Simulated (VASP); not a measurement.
Input of a VASP 6.6.1 run:

The input INCAR:

```
  ALGO = Normal
  EDIFF = 1E-7
  EDIFFG = -0.08
  ENCUT = 500
  GGA = PE
  GGA_COMPAT = F
  IBRION = 2
  ISIF = 3
  ISMEAR = 0
  LASPH = T
  LCHARG = F
  LREAL = F
  LWAVE = F
  NELM = 120
  NELMIN = 4
  NSW = 36
  PREC = Accurate
  SIGMA = 0.2
```

KPOINTS

```
k-points
0
Gamma
  4 4 4
```

File POSCAR:

```
Ge3I
1.0
    0.0000000000      3.9900522800      3.9900522800
    3.9900522800      0.0000000000      3.9900522800
    3.9900522800      3.9900522800      0.0000000000
Ge I
3 1
Direct
    0.5000000000      0.5000000000      0.5000000000
    0.2500000000      0.2500000000      0.2500000000
    0.7500000000      0.7500000000      0.7500000000
    0.0000000000      0.0000000000      0.0000000000
```

Potentials or basis: VASP PAW PBE potentials, release 64 (Ge_d, I).

The run is started by

```sh
$ cat potpaw_PBE.64/Ge_d/POTCAR potpaw_PBE.64/I/POTCAR > POTCAR
$ mpirun -np 1 vasp_std > vasp.out
```

Problem. Predict the relaxed cell.

Solution. a = 5.093 Å, b = 5.093 Å, c = 5.093 Å, α = 60.00°, β = 60.00°, γ = 60.00°.

Problem. Predict the band gap on the k mesh.

Solution. Zero (an odd number of electrons rules out a gap without spin polarisation).

Problem. What does it give for the space group after relaxing (to 0.1 Å)?

Solution. Fm-3m (No. 225).

Problem. Estimate the relaxed volume.

Solution. 23.35 Å³/atom.

Final structure:
```xyz
4
Lattice="0.0000 3.6012 3.6012 3.6012 0.0000 3.6012 3.6012 3.6012 0.0000" Properties=species:S:1:pos:R:3 pbc="T T T"
Ge    3.6012    3.6012    3.6012
Ge    1.8006    1.8006    1.8006
Ge    5.4018    5.4018    5.4018
I     3.6012    7.2023    3.6012
```

Caveat: the volume moved by over 15 % at a fixed basis, so the end points are rough; spin-orbit coupling is left out, which moves the levels of the heavy elements; an odd number of electrons without spin polarisation forces a metal; a magnetic or distorted state may lie lower.

Cost: the PBE cell relaxation behind this (4 atoms in its input) took 2.2 min (wall time) on one MPI rank of Intel Xeon 8481C. The host was shared, so the time is rough.
